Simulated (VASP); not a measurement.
# La3GeI3 (I4_132) in VASP: electric field gradients with PBE

Aim: the electric field gradients of La3GeI3 with PBE.

Program: VASP 6.6.1. These are calculated values, not measurements. Logs are shortened: lines on timing, memory, paths and dates and some standing lists are left out, and cuts for length are marked.

**1. The cell of the first run**

The structure is cubic, space group I4_132 (No. 214). Conventional cell: a = 12.604 Å, b = 12.604 Å, c = 12.604 Å, α = 90.00°, β = 90.00°, γ = 90.00°. Within 4.4 Å of La (site symmetry 2) lie 2 Ge at 3.00 Å and 4 I at 3.28 to 3.31 Å and 7 La at 4.03 to 4.35 Å. Ge (site symmetry 32) has 6 La at 3.00 Å within 4.0 Å. I (site symmetry 2) has 4 La at 3.28 to 3.31 Å and 9 I at 4.12 to 4.63 Å and 3 Ge at 4.54 to 4.62 Å within 4.7 Å.

**2. Electric field gradients, PBE**

Contents of INCAR:

```
SYSTEM = La3GeI3
PREC = Accurate ; ENCUT = 520
EDIFF = 1E-8 ; ISMEAR = -1
SIGMA = 0.05 ; LREAL = Auto
LASPH = .True. ; NELM = 60
ALGO = Normal ; ISIF = 2
LWAVE = .False. ; LCHARG = .False.
GGA = PE ; LEFG = .True.
NBANDS = 156 ; KPAR = 4
```

Contents of KPOINTS:

```
Automatic mesh
0
Gamma
  4 4 4
  0 0 0
```

Contents of POSCAR:

```
La3GeI3
1.0
   -6.3018000000      6.3018000000      6.3018000000
    6.3018000000     -6.3018000000      6.3018000000
    6.3018000000      6.3018000000     -6.3018000000
La Ge I
12 4 12
Direct
    0.2619400000      0.7500000000      0.2380600000
    0.7500000000      0.0119400000      0.4880600000
    0.0119400000      0.0238800000      0.2619400000
    0.0238800000      0.2619400000      0.0119400000
    0.2380600000      0.4761200000      0.4880600000
    0.7500000000      0.2380600000      0.2619400000
    0.4880600000      0.7500000000      0.0119400000
    0.4761200000      0.4880600000      0.2380600000
    0.2380600000      0.2619400000      0.7500000000
    0.2619400000      0.0119400000      0.0238800000
    0.4880600000      0.2380600000      0.4761200000
    0.0119400000      0.4880600000      0.7500000000
    0.5000000000      0.0000000000      0.2500000000
    0.0000000000      0.2500000000      0.5000000000
    0.2500000000      0.2500000000      0.2500000000
    0.2500000000      0.5000000000      0.0000000000
    0.2500000000      0.9905900000      0.5094100000
    0.9905900000      0.9811800000      0.7405900000
    0.9811800000      0.7405900000      0.9905900000
    0.7405900000      0.2500000000      0.7594100000
    0.2500000000      0.7594100000      0.7405900000
    0.5094100000      0.2500000000      0.9905900000
    0.5188200000      0.5094100000      0.7594100000
    0.7594100000      0.5188200000      0.5094100000
    0.7405900000      0.9905900000      0.9811800000
    0.7594100000      0.7405900000      0.2500000000
    0.9905900000      0.5094100000      0.2500000000
    0.5094100000      0.7594100000      0.5188200000
```

Potentials or basis: VASP PAW PBE potentials, release 64 (La, Ge_d, I).

Launch:

```sh
cat potpaw_PBE.64/La/POTCAR potpaw_PBE.64/Ge_d/POTCAR potpaw_PBE.64/I/POTCAR > POTCAR
mpirun -np 4 vasp_std > vasp.out
```

OUTCAR:

```text
SYSTEM = La3GeI3
   PREC = Accurate
   ENCUT = 520
   EDIFF = 1E-8
   ISMEAR = -1
   LREAL = Auto
   LASPH = .True.
   NELM = 60
   ISIF = 2
   GGA = PE

 ion  position               nearest neighbor table
   1  0.262  0.750  0.238-  13 3.00  16 3.00  19 3.28  28 3.28  27 3.31  17 3.31
   2  0.750  0.012  0.488-  13 3.00  14 3.00  20 3.28  26 3.28  18 3.31  28 3.31
   3  0.012  0.024  0.262-  14 3.00  15 3.00  17 3.28  25 3.28  26 3.31  19 3.31
   4  0.024  0.262  0.012-  15 3.00  16 3.00  27 3.28  18 3.28  20 3.31  25 3.31
   5  0.238  0.476  0.488-  14 3.00  15 3.00  27 3.28  23 3.28  21 3.31  28 3.31
   6  0.750  0.238  0.262-  13 3.00  14 3.00  24 3.28  25 3.28  22 3.31  27 3.31
[... 8 lines left out ...]
  15  0.250  0.250  0.250-   3 3.00   4 3.00   5 3.00   8 3.00  10 3.00  11 3.00
  16  0.250  0.500  0.000-   1 3.00   7 3.00   9 3.00  12 3.00   4 3.00   8 3.00
  17  0.250  0.991  0.509-   3 3.28  11 3.28   9 3.31   1 3.31
  18  0.991  0.981  0.741-   9 3.28   4 3.28   2 3.31  10 3.31
  19  0.981  0.741  0.991-   1 3.28  10 3.28  12 3.31   3 3.31
  20  0.741  0.250  0.759-   2 3.28  12 3.28  11 3.31   4 3.31
  21  0.250  0.759  0.741-   7 3.28  12 3.28  10 3.31   5 3.31
  22  0.509  0.250  0.991-   8 3.28  10 3.28   9 3.31   6 3.31
  23  0.519  0.509  0.759-   9 3.28   5 3.28   7 3.31  11 3.31
  24  0.759  0.519  0.509-   6 3.28  11 3.28  12 3.31   8 3.31
  25  0.741  0.991  0.981-   6 3.28   3 3.28   7 3.31   4 3.31
  26  0.759  0.741  0.250-   2 3.28   7 3.28   3 3.31   8 3.31
  27  0.991  0.509  0.250-   4 3.28   5 3.28   1 3.31   6 3.31
  28  0.509  0.759  0.519-   1 3.28   8 3.28   2 3.31   5 3.31

  LATTYP: Found a body centered cubic cell.
 ALAT       =    12.6036000000

  Lattice vectors:

 A1 = (  -6.3018000000,   6.3018000000,   6.3018000000)
 A2 = (   6.3018000000,  -6.3018000000,   6.3018000000)
 A3 = (   6.3018000000,   6.3018000000,  -6.3018000000)

Analysis of symmetry for initial positions (statically):
=====================================================================
 Subroutine PRICEL returns:
 Original cell was already a primitive cell.

 Routine SETGRP: Setting up the symmetry group for a
 body centered cubic supercell.

 Subroutine GETGRP returns: Found 24 space group operations
 (whereof  3 operations were pure point group operations)
 out of a pool of 48 trial point group operations.

The static configuration has the point symmetry C_3 .
 The point group associated with its full space group is O   .

Analysis of symmetry for dynamics (positions and initial velocities):
=====================================================================
 Subroutine PRICEL returns:
 Original cell was already a primitive cell.

 Routine SETGRP: Setting up the symmetry group for a
 body centered cubic supercell.

 Subroutine GETGRP returns: Found 24 space group operations
 (whereof  3 operations were pure point group operations)
 out of a pool of 48 trial point group operations.

The dynamic configuration has the point symmetry C_3 .
 The point group associated with its full space group is O   .

 Subroutine INISYM returns: Found 24 space group operations
 (whereof  3 operations are pure point group operations),
 and found     1 'primitive' translations

----------------------------------------------------------------------------------------

                                     Primitive cell

  volume of cell :    1001.0455

  direct lattice vectors                    reciprocal lattice vectors
    -6.301800000  6.301800000  6.301800000     0.000000000  0.079342410  0.079342410
     6.301800000 -6.301800000  6.301800000     0.079342410  0.000000000  0.079342410
     6.301800000  6.301800000 -6.301800000     0.079342410  0.079342410  0.000000000

  length of vectors
    10.915037779 10.915037779 10.915037779     0.112207112  0.112207112  0.112207112

  position of ions in fractional coordinates (direct lattice)
     0.261940000  0.750000000  0.238060000
     0.750000000  0.011940000  0.488060000
     0.011940000  0.023880000  0.261940000
     0.023880000  0.261940000  0.011940000
     0.238060000  0.476120000  0.488060000
     0.750000000  0.238060000  0.261940000
[... 20 lines left out ...]
     0.990590000  0.509410000  0.250000000
     0.509410000  0.759410000  0.518820000

  ion indices of the primitive-cell ions
   primitive index   ion index
                 1           1
                 2           2
                 3           3
                 4           4
[... 71 lines left out ...]
   ISTART =      0    job   : 0-new  1-cont  2-samecut
   ICHARG =      2    charge: 1-file 2-atom 10-const
   ISPIN  =      1    spin polarized calculation?
   LNONCOLLINEAR =      F non collinear calculations
   LSORBIT =      F    spin-orbit coupling
   LASPH  =      T    aspherical Exc in radial PAW
   ENCUT  =  520.0 eV  38.22 Ry    6.18 a.u.  20.29 20.29 20.29*2*pi/ulx,y,z
   NELM   =     60;   NELMIN=  2; NELMDL= -5     # of ELM steps
   EDIFF  = 0.1E-07   stopping-criterion for ELM
   LREAL  =      T    real-space projection
   EDIFFG = 0.1E-06   stopping-criterion for IOM
   NSW    =      0    number of steps for IOM
   IBRION =     -1    ionic relax: 0-MD 1-quasi-New 2-CG
   NFREE  =      0    steps in history (QN), initial steepest desc. (CG)
   ISIF   =      2    stress and relaxation
   ISYM   =      2    0-nonsym 1-usesym 2-fastsym
   POTIM  = 0.5000    time-step for ionic-motion
   TEBEG  =    0.0;   TEEND  =   0.0 temperature during run
   PSTRESS=    0.0 pullay stress
   NELECT =     272.0000    total number of electrons
   NUPDOWN=      -1.0000    fix difference up-down
   EMIN   =  10.00;   EMAX   =-10.00  energy-range for DOS
   EFERMI =   0.00;   METHOD = LEGACY
   ISMEAR =    -1;   SIGMA  =   0.05  broadening in eV -4-tet -1-fermi 0-gaus
   EFERMI_NEDOS =   21; number of points for ismear=-14 and -15
   IALGO  =     38    algorithm
   IMIX   =      4    mixing-type and parameters
     AMIX     =   0.40;   BMIX     =  1.00
     AMIX_MAG =   1.60;   BMIX_MAG =  1.00
  volume/ion in A,a.u.               =      35.75       241.26
  Fermi-wavevector in a.u.,A,eV,Ry     =   1.060343  2.003758 15.297412  1.124328
  Thomas-Fermi vector in A             =   2.195721
   LORBIT       =      0    0 simple, 1 ext, 2 COOP (PROOUT), +10 PAW based schemes
   GGA     = PE    functional components
   LHFCALC =     F    Hartree Fock is set to
   AEXX    =    0.0000 exact exchange contribution
   IVDW    =     0    specifies the selected vdW correction
   LEPSILON=     F    determine dielectric tensor
   LRPA    =     F    only Hartree local field effects (RPA)
 non-spin polarized calculation
  energy-cutoff  :      520.00
  volume of cell :     1001.05
 maximum number of plane-waves:     27224
 NGX is ok and might be reduce to    84

 number of electron     271.9999966 magnetization

 Free energy of the ion-electron system (eV)
  ---------------------------------------------------
  ext. energy  EPLUGINS =         0.00000000
  ---------------------------------------------------
  free energy    TOTEN  =      -131.57564243 eV

  energy without entropy =     -131.47972963  energy(sigma->0) =     -131.52768603

 E-fermi :   6.8296     XC(G=0):  -8.9833

 val. band max:        6.8205124295   @ k =   0.2500   0.2500   0.2500
 cond. band min:       6.8421070414   @ k =  -0.2500   0.2500   0.2500
 fundamental gap:      0.0215946119
 Fermi energy:         6.8296022722

 k-point     1 :       0.0000    0.0000    0.0000
  band No.  band energies     occupation
      1     -26.5099      2.00000
      2     -26.4869      2.00000
      3     -26.4869      2.00000
      4     -26.4869      2.00000
      5     -26.4809      2.00000
      6     -26.4809      2.00000
[... 1197 lines left out ...]
    147       7.7644      0.00000
    148       7.9145      0.00000
 [bands above 148 left out]

------------------------ aborting loop because EDIFF is reached ----------------------------------------

  FORCE on cell =-STRESS in cart. coord.  units (eV):
  Direction    XX          YY          ZZ          XY          YZ          ZX
  --------------------------------------------------------------------------------------
  -------------------------------------------------------------------------------------
  Total        6.8077579      6.8077579      6.8077579     -0.0000000      0.0000000     -0.0000000
  in kB       10.8958432     10.8958432     10.8958432     -0.0000000      0.0000000     -0.0000000
  external PRESSURE =      10.8958432 kB  Pullay stress =       0.0000000 kB

 VOLUME and BASIS-vectors are now :
 -----------------------------------------------------------------------------
  energy-cutoff  :      520.00
  volume of cell :     1001.05
      direct lattice vectors                 reciprocal lattice vectors
    -6.301800000  6.301800000  6.301800000     0.000000000  0.079342410  0.079342410
     6.301800000 -6.301800000  6.301800000     0.079342410  0.000000000  0.079342410
     6.301800000  6.301800000 -6.301800000     0.079342410  0.079342410  0.000000000

 POSITION                                       TOTAL-FORCE (eV/Angst)
 -----------------------------------------------------------------------------------
      4.57586     -1.57545      4.87684        -0.160028     -0.000000      0.160028
     -1.57545      7.72676      1.72594        -0.000000     -0.160028      0.160028
      1.72594      1.57545     -1.42496         0.160028     -0.000000      0.160028
      1.57545     -1.42496      1.72594        -0.000000      0.160028      0.160028
      4.57586      1.57545      1.42496        -0.160028     -0.000000     -0.160028
     -1.57545      4.87684      4.57586        -0.000000      0.160028     -0.160028
[... 20 lines left out ...]
     -1.45685      4.60775      7.87725         0.047232     -0.047232      0.000000
      4.84495      1.69405      4.72635         0.047232      0.047232      0.000000
 -----------------------------------------------------------------------------------
    total drift:                                0.000000     -0.000000      0.000000

  FREE ENERGIE OF THE ION-ELECTRON SYSTEM (eV)
  ---------------------------------------------------
  free  energy   TOTEN  =      -131.5756424267 eV

  energy  without entropy=     -131.4797296305  energy(sigma->0) =     -131.52768603

 Electric field gradients (V/A^2)
---------------------------------------------------------------------
 ion       V_xx      V_yy      V_zz      V_xy      V_xz      V_yz
---------------------------------------------------------------------
   1     -31.346    62.691   -31.346     1.502   -14.240     1.502
   2      62.691   -31.346   -31.346    -1.503    -1.503   -14.241
   3     -31.346    62.692   -31.346     1.502    14.240    -1.502
   4      62.692   -31.346   -31.346    -1.502     1.502    14.240
   5     -31.346    62.692   -31.346    -1.502    14.240     1.502
   6      62.691   -31.346   -31.346     1.502     1.502   -14.240
[... 20 lines left out ...]
  27     -36.756   -36.756    73.511    -7.020     3.255     3.255
  28     -36.756   -36.756    73.511     7.020    -3.255     3.255
---------------------------------------------------------------------

 Electric field gradients after diagonalization (V/A^2)
 (convention: |V_zz| > |V_xx| > |V_yy|)
----------------------------------------------------------------------
 ion       V_xx      V_yy      V_zz     asymmetry (V_yy - V_xx)/ V_zz
----------------------------------------------------------------------
   1     -45.627   -17.106    62.733       0.455
   2     -45.628   -17.105    62.733       0.455
   3     -45.627   -17.106    62.733       0.455
   4     -45.627   -17.106    62.733       0.455
   5     -45.627   -17.106    62.733       0.455
   6     -45.627   -17.106    62.733       0.455
[... 20 lines left out ...]
  27     -43.956   -29.735    73.691       0.193
  28     -43.956   -29.735    73.691       0.193
----------------------------------------------------------------------

           NMR quadrupolar parameters

 Cq : quadrupolar parameter    Cq=e*Q*V_zz/h
 eta: asymmetry parameters     (V_yy - V_xx)/ V_zz
 Q  : nuclear electric quadrupole moment in mb (millibarn)
----------------------------------------------------------------------
 ion       Cq(MHz)       eta       Q (mb)
----------------------------------------------------------------------
   1       0.152       0.455       1.000
   2       0.152       0.455       1.000
   3       0.152       0.455       1.000
   4       0.152       0.455       1.000
   5       0.152       0.455       1.000
   6       0.152       0.455       1.000
[... 20 lines left out ...]
  27       0.178       0.193       1.000
  28       0.178       0.193       1.000
----------------------------------------------------------------------
```

It took 39 min on 4 MPI ranks of Intel Xeon Platinum 8259CL at 2.50GHz (Skylake/Cascade Lake), shared host; peak memory 1.7 GiB.

What came out:

| Item | Value |
| --- | --- |
| Free energy | -131.5756 eV |
| Pressure | 1.1 GPa |
| Largest force | 0.226 eV/Å |
| Band gap on the k mesh | zero (bands 136 and 137 overlap by 0.77 eV) |
| Largest electric field gradient by atom | La +62.7; Ge +7.8; I +73.7 V/Å² |

Forces on the atoms (eV/Å):
```
La  -0.160  0.000  0.160
La   0.000 -0.160  0.160
La   0.160  0.000  0.160
La   0.000  0.160  0.160
La  -0.160  0.000 -0.160
La   0.000  0.160 -0.160
La   0.160  0.000 -0.160
La   0.000 -0.160 -0.160
La   0.160 -0.160  0.000
La   0.160  0.160  0.000
La  -0.160 -0.160  0.000
La  -0.160  0.160  0.000
Ge   0.000  0.000  0.000
Ge   0.000  0.000  0.000
Ge   0.000  0.000  0.000
Ge   0.000  0.000  0.000
I    0.000  0.047 -0.047
I   -0.047  0.000 -0.047
I    0.000 -0.047 -0.047
I    0.047  0.000 -0.047
I    0.000 -0.047  0.047
I   -0.047  0.000  0.047
I    0.000  0.047  0.047
I    0.047  0.000  0.047
I   -0.047 -0.047  0.000
I   -0.047  0.047  0.000
I    0.047 -0.047  0.000
I    0.047  0.047  0.000
```

Electric field gradients, principal values (V/Å²):
```tsv
atom	least	middle	greatest (by size)
1 La	-17.106	-45.627	62.733
2 La	-17.105	-45.628	62.733
3 La	-17.106	-45.627	62.733
4 La	-17.106	-45.627	62.733
5 La	-17.106	-45.627	62.733
6 La	-17.106	-45.627	62.733
7 La	-17.105	-45.628	62.733
8 La	-17.106	-45.627	62.733
9 La	-17.106	-45.627	62.733
10 La	-17.106	-45.627	62.733
11 La	-17.106	-45.627	62.733
12 La	-17.105	-45.628	62.733
13 Ge	-3.869	-3.883	7.752
14 Ge	-3.869	-3.883	7.752
15 Ge	-3.883	-3.883	7.765
16 Ge	-3.869	-3.883	7.752
17 I	-29.735	-43.956	73.691
18 I	-29.735	-43.956	73.691
19 I	-29.735	-43.956	73.691
20 I	-29.735	-43.956	73.691
21 I	-29.735	-43.956	73.691
22 I	-29.735	-43.956	73.691
23 I	-29.735	-43.956	73.691
24 I	-29.735	-43.956	73.691
25 I	-29.735	-43.956	73.691
26 I	-29.735	-43.956	73.691
27 I	-29.735	-43.956	73.691
28 I	-29.735	-43.956	73.691
```

Caveat: without QUAD_EFG the Cq values of the log hold for a quadrupole moment of 1 mb, not for the nuclei; spin-orbit coupling is left out, which moves the levels of the heavy elements.

The gap in the log of VASP goes by the Fermi energy; the results here count the filled bands.